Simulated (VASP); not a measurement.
# Li3ZrN2 (P4/mmm) in VASP: a series of runs

The runs below take Li3ZrN2 through single point, relaxation of cell and atoms, with PBE.

Everything below comes from runs of VASP 6.6.1. Logs are shortened: lines on timing, memory, paths and dates and some standing lists are left out, and cuts for length are marked.

### 1 The cell of the first run

The structure is tetragonal, space group P4/mmm (No. 123). The conventional cell has a = 3.090 Å, b = 3.090 Å, c = 8.620 Å, α = 90.00°, β = 90.00°, γ = 90.00°. Li (site symmetry 4mm) has 2 N at 1.88 to 2.43 Å within 2.5 Å. Within 2.9 Å of Li (site symmetry 4/mmm) lie 4 N at 2.19 Å and 8 Li at 2.88 Å. Zr (site symmetry 4/mmm) has 4 N at 2.19 Å within 2.9 Å. N (site symmetry 4/mmm) has 4 Zr at 2.19 Å and 2 Li at 2.43 Å within 2.9 Å. Within 2.5 Å of N (site symmetry 4/mmm) lie 6 Li at 1.88 to 2.19 Å.

The cell was generated, and may not be a known phase.

### 2 Single point, PBE

Input file INCAR:

```
SYSTEM = Li3ZrN2
PREC = Accurate ; ENCUT = 750
EDIFF = 1E-6 ; ISMEAR = 0
SIGMA = 0.15 ; LREAL = .FALSE.
LASPH = .TRUE. ; NELM = 120
ALGO = Normal ; ISIF = 2
LWAVE = .FALSE. ; LCHARG = .FALSE.
GGA = PE ; NBANDS = 24
GGA_COMPAT = .FALSE.
```

Input file KPOINTS:

```
regular mesh
0
G
  4 4 2
  0 0 0
```

Input file POSCAR:

```
Li3ZrN2
1.0
    3.0902956507      0.0000000000      0.0000000000
    0.0000000000      3.0902956507      0.0000000000
    0.0000000000      0.0000000000      8.6195419758
Li Zr N
3 1 2
Direct
    0.5000000000      0.5000000000      0.2182798789
    0.5000000000      0.5000000000      0.7817201211
    0.0000000000      0.0000000000      0.0000000000
    0.0000000000      0.0000000000      0.5000000000
    0.5000000000      0.5000000000      0.5000000000
    0.5000000000      0.5000000000      0.0000000000
```

Potentials or basis: VASP PAW PBE potentials, release 64 (Li_sv, Zr_sv, N).

Launch:

```sh
$ cat potpaw_PBE.64/Li_sv/POTCAR potpaw_PBE.64/Zr_sv/POTCAR potpaw_PBE.64/N/POTCAR > POTCAR
$ mpirun -np 1 vasp_std > vasp.out
```

OUTCAR:

```text
SYSTEM = Li3ZrN2
   PREC = Accurate
   ENCUT = 750
   EDIFF = 1E-6
   ISMEAR = 0
   LREAL = .FALSE.
   LASPH = .TRUE.
   NELM = 120
   ISIF = 2
   GGA = PE

 ion  position               nearest neighbor table
   1  0.500  0.500  0.218-   6 1.88
   2  0.500  0.500  0.782-   6 1.88
   3  0.000  0.000  0.000-   6 2.19   6 2.19   6 2.19   6 2.19
   4  0.000  0.000  0.500-   5 2.19   5 2.19   5 2.19   5 2.19
   5  0.500  0.500  0.500-   4 2.19   4 2.19   4 2.19   4 2.19
   6  0.500  0.500  0.000-   1 1.88   2 1.88   3 2.19   3 2.19   3 2.19   3 2.19

  LATTYP: Found a simple tetragonal cell.
 ALAT       =     3.0902956507
 C/A-ratio  =     2.7892289121

  Lattice vectors:

 A1 = (   3.0902956507,   0.0000000000,   0.0000000000)
 A2 = (   0.0000000000,   3.0902956507,   0.0000000000)
 A3 = (   0.0000000000,   0.0000000000,   8.6195419758)

Analysis of symmetry for initial positions (statically):
=====================================================================
 Subroutine PRICEL returns:
 Original cell was already a primitive cell.

 Routine SETGRP: Setting up the symmetry group for a
 simple tetragonal supercell.

 Subroutine GETGRP returns: Found 16 space group operations
 (whereof 16 operations were pure point group operations)
 out of a pool of 16 trial point group operations.

The static configuration has the point symmetry D_4h.

Analysis of symmetry for dynamics (positions and initial velocities):
=====================================================================
 Subroutine PRICEL returns:
 Original cell was already a primitive cell.

 Routine SETGRP: Setting up the symmetry group for a
 simple tetragonal supercell.

 Subroutine GETGRP returns: Found 16 space group operations
 (whereof 16 operations were pure point group operations)
 out of a pool of 16 trial point group operations.

The dynamic configuration has the point symmetry D_4h.

 Subroutine INISYM returns: Found 16 space group operations
 (whereof 16 operations are pure point group operations),
 and found     1 'primitive' translations

----------------------------------------------------------------------------------------

                                     Primitive cell

  volume of cell :      82.3160

  direct lattice vectors                    reciprocal lattice vectors
     3.090295651  0.000000000  0.000000000     0.323593634  0.000000000  0.000000000
     0.000000000  3.090295651  0.000000000     0.000000000  0.323593634  0.000000000
     0.000000000  0.000000000  8.619541976     0.000000000  0.000000000  0.116015445

  length of vectors
     3.090295651  3.090295651  8.619541976     0.323593634  0.323593634  0.116015445

  position of ions in fractional coordinates (direct lattice)
     0.500000000  0.500000000  0.218279879
     0.500000000  0.500000000  0.781720121
     0.000000000  0.000000000  0.000000000
     0.000000000  0.000000000  0.500000000
     0.500000000  0.500000000  0.500000000
     0.500000000  0.500000000  0.000000000

  ion indices of the primitive-cell ions
   primitive index   ion index
                 1           1
                 2           2
                 3           3
                 4           4
                 5           5
                 6           6

----------------------------------------------------------------------------------------

 KPOINTS: regular mesh

Automatic generation of k-mesh.
 Grid dimensions read from file:
 generate k-points for:    4    4    2

 Generating k-lattice:

  Cartesian coordinates                     Fractional coordinates (reciprocal lattice)
     0.080898409  0.000000000  0.000000000     0.250000000  0.000000000  0.000000000
     0.000000000  0.080898409  0.000000000     0.000000000  0.250000000  0.000000000
     0.000000000  0.000000000  0.058007723     0.000000000  0.000000000  0.500000000

  Length of vectors
     0.080898409  0.080898409  0.058007723

  Shift w.r.t. Gamma in fractional coordinates (k-lattice)
     0.000000000  0.000000000  0.000000000

 Subroutine IBZKPT returns following result:
 ===========================================

 Found     12 irreducible k-points:

 Following reciprocal coordinates:
            Coordinates               Weight
  0.000000  0.000000  0.000000      1.000000
  0.250000  0.000000  0.000000      4.000000
  0.500000  0.000000  0.000000      2.000000
  0.250000  0.250000  0.000000      4.000000
  0.500000  0.250000  0.000000      4.000000
  0.500000  0.500000  0.000000      1.000000
  0.000000  0.000000  0.500000      1.000000
  0.250000  0.000000  0.500000      4.000000
  0.500000  0.000000  0.500000      2.000000
  0.250000  0.250000  0.500000      4.000000
  0.500000  0.250000  0.500000      4.000000
  0.500000  0.500000  0.500000      1.000000
   k-points           NKPTS =     12   k-points in BZ     NKDIM =     12   number of bands    NBANDS=     24
   number of dos      NEDOS =    301   number of ions     NIONS =      6
   total plane-waves  NPLWV =  62720
   dimension x,y,z NGX =    28 NGY =   28 NGZ =   80
   dimension x,y,z NGXF=    56 NGYF=   56 NGZF=  160
   ions per type =               3   1   2
   NGX,Y,Z   is equivalent  to a cutoff of  15.06, 15.06, 15.43 a.u.
   NGXF,Y,Z  is equivalent  to a cutoff of  30.13, 30.13, 30.86 a.u.
 SYSTEM =  Li3ZrN2
   PREC   = accura    normal or accurate (medium, high low for compatibility)
   ISTART =      0    job   : 0-new  1-cont  2-samecut
   ICHARG =      2    charge: 1-file 2-atom 10-const
   ISPIN  =      1    spin polarized calculation?
   LNONCOLLINEAR =      F non collinear calculations
   LSORBIT =      F    spin-orbit coupling
   LASPH  =      T    aspherical Exc in radial PAW
   ENCUT  =  750.0 eV  55.12 Ry    7.42 a.u.   6.90  6.90 19.25*2*pi/ulx,y,z
   NELM   =    120;   NELMIN=  2; NELMDL= -5     # of ELM steps
   EDIFF  = 0.1E-05   stopping-criterion for ELM
   LREAL  =      F    real-space projection
   EDIFFG = 0.1E-04   stopping-criterion for IOM
   NSW    =      0    number of steps for IOM
   IBRION =     -1    ionic relax: 0-MD 1-quasi-New 2-CG
   NFREE  =      0    steps in history (QN), initial steepest desc. (CG)
   ISIF   =      2    stress and relaxation
   ISYM   =      2    0-nonsym 1-usesym 2-fastsym
   POTIM  = 0.5000    time-step for ionic-motion
   TEBEG  =    0.0;   TEEND  =   0.0 temperature during run
   PSTRESS=    0.0 pullay stress
   NELECT =      31.0000    total number of electrons
   NUPDOWN=      -1.0000    fix difference up-down
   EMIN   =  10.00;   EMAX   =-10.00  energy-range for DOS
   EFERMI =   0.00;   METHOD = LEGACY
   ISMEAR =     0;   SIGMA  =   0.15  broadening in eV -4-tet -1-fermi 0-gaus
   EFERMI_NEDOS =   21; number of points for ismear=-14 and -15
   IALGO  =     38    algorithm
   IMIX   =      4    mixing-type and parameters
     AMIX     =   0.40;   BMIX     =  1.00
     AMIX_MAG =   1.60;   BMIX_MAG =  1.00
  volume/ion in A,a.u.               =      13.72        92.58
  Fermi-wavevector in a.u.,A,eV,Ry     =   1.182226  2.234084 19.016308  1.397659
  Thomas-Fermi vector in A             =   2.318485
   LORBIT       =      0    0 simple, 1 ext, 2 COOP (PROOUT), +10 PAW based schemes
   GGA     = PE    functional components
   LHFCALC =     F    Hartree Fock is set to
   AEXX    =    0.0000 exact exchange contribution
   IVDW    =     0    specifies the selected vdW correction
   LEPSILON=     F    determine dielectric tensor
   LRPA    =     F    only Hartree local field effects (RPA)
 non-spin polarized calculation
 Gauss-broadening in eV      SIGMA  =   0.15
  energy-cutoff  :      750.00
  volume of cell :       82.32
 maximum number of plane-waves:      3863
 NGX is ok and might be reduce to    28

 number of electron      30.9999997 magnetization

 Free energy of the ion-electron system (eV)
  ---------------------------------------------------
  ext. energy  EPLUGINS =         0.00000000
  ---------------------------------------------------
  free energy    TOTEN  =       -33.36005224 eV

  energy without entropy =      -33.32801291  energy(sigma->0) =      -33.34403257

 E-fermi :   3.9584     XC(G=0):  -9.2755

 val. band max:        3.8188596037   @ k =   0.5000   0.0000   0.0000
 cond. band min:       3.9780646625   @ k =   0.5000   0.2500   0.0000
 fundamental gap:      0.1592050587
 Fermi energy:         3.9584457950

 k-point     1 :       0.0000    0.0000    0.0000
  band No.  band energies     occupation
      1     -45.2811      2.00000
      2     -41.3714      2.00000
      3     -41.3707      2.00000
      4     -40.2896      2.00000
      5     -23.3729      2.00000
      6     -23.0413      2.00000
[... 16 lines left out ...]
     23       9.7712      0.00000
     24      12.0526      0.00000

 k-point     2 :       0.2500    0.0000    0.0000
  band No.  band energies     occupation
      1     -45.2392      2.00000
      2     -41.3684      2.00000
      3     -41.3678      2.00000
      4     -40.2862      2.00000
      5     -23.5556      2.00000
      6     -23.3256      2.00000
[... 16 lines left out ...]
     23      10.5399      0.00000
     24      11.1702      0.00000

 k-point     3 :       0.5000    0.0000    0.0000
  band No.  band energies     occupation
      1     -45.1968      2.00000
      2     -41.3654      2.00000
      3     -41.3649      2.00000
      4     -40.2828      2.00000
      5     -24.0224      2.00000
      6     -23.2776      2.00000
[... 16 lines left out ...]
     23      10.5489      0.00000
     24      10.9912      0.00000
[... 190 lines left out ...]
 k-point    11 :       0.5000    0.2500    0.5000
  band No.  band energies     occupation
      1     -45.1573      2.00000
      2     -41.3626      2.00000
      3     -41.3622      2.00000
      4     -40.2795      2.00000
      5     -23.8840      2.00000
      6     -23.3363      2.00000
[... 16 lines left out ...]
     23      10.5180      0.00000
     24      11.7301      0.00000

 k-point    12 :       0.5000    0.5000    0.5000
  band No.  band energies     occupation
      1     -45.1172      2.00000
      2     -41.3598      2.00000
      3     -41.3594      2.00000
      4     -40.2762      2.00000
      5     -23.7381      2.00000
      6     -23.7381      2.00000
[... 16 lines left out ...]
     23      10.4289      0.00000
     24      10.5914      0.00000

------------------------ aborting loop because EDIFF is reached ----------------------------------------

  FORCE on cell =-STRESS in cart. coord.  units (eV):
  Direction    XX          YY          ZZ          XY          YZ          ZX
  --------------------------------------------------------------------------------------
  -------------------------------------------------------------------------------------
  Total        0.0341126      0.0341126      0.3275825      0.0000000     -0.0000000      0.0000000
  in kB        0.6639596      0.6639596      6.3759805      0.0000000     -0.0000000      0.0000000
  external PRESSURE =       2.5679666 kB  Pullay stress =       0.0000000 kB

 VOLUME and BASIS-vectors are now :
 -----------------------------------------------------------------------------
  energy-cutoff  :      750.00
  volume of cell :       82.32
      direct lattice vectors                 reciprocal lattice vectors
     3.090295651  0.000000000  0.000000000     0.323593634  0.000000000  0.000000000
     0.000000000  3.090295651  0.000000000     0.000000000  0.323593634  0.000000000
     0.000000000  0.000000000  8.619541976     0.000000000  0.000000000  0.116015445

 POSITION                                       TOTAL-FORCE (eV/Angst)
 -----------------------------------------------------------------------------------
      1.54515      1.54515      1.88147         0.000000     -0.000000      0.039980
      1.54515      1.54515      6.73807         0.000000      0.000000     -0.039980
      0.00000      0.00000      0.00000         0.000000      0.000000      0.000000
      0.00000      0.00000      4.30977         0.000000      0.000000      0.000000
      1.54515      1.54515      4.30977         0.000000      0.000000      0.000000
      1.54515      1.54515      0.00000         0.000000      0.000000      0.000000
 -----------------------------------------------------------------------------------
    total drift:                                0.000000      0.000000      0.000000

  FREE ENERGIE OF THE ION-ELECTRON SYSTEM (eV)
  ---------------------------------------------------
  free  energy   TOTEN  =       -33.3600522372 eV

  energy  without entropy=      -33.3280129072  energy(sigma->0) =      -33.34403257
```

Wall time 40 s (1 thread of Intel Xeon (Emerald Rapids), shared host); peak memory 0.26 GiB.

What came out:

| Property | Result |
| --- | --- |
| Free energy | -33.3601 eV |
| Pressure | 0.3 GPa |
| Largest force | 0.040 eV/Å |
| Band gap on the k mesh | zero (an odd number of electrons rules out a gap without spin polarisation) |

Forces on the atoms (eV/Å):
```
Li   0.000  0.000  0.040
Li   0.000  0.000 -0.040
Li   0.000  0.000  0.000
Zr   0.000  0.000  0.000
N    0.000  0.000  0.000
N    0.000  0.000  0.000
```

Stress tensor (GPa, compression positive):
```
0.07 0.00 0.00
0.00 0.07 0.00
0.00 0.00 0.64
```

Caveat: the k points lie up to 0.51 Å⁻¹ apart, too coarse for converged energies and pressures of a metal.

(Part 1 of 2 ends here.)

The gap in the log of VASP goes by the Fermi energy; the results here count the filled bands.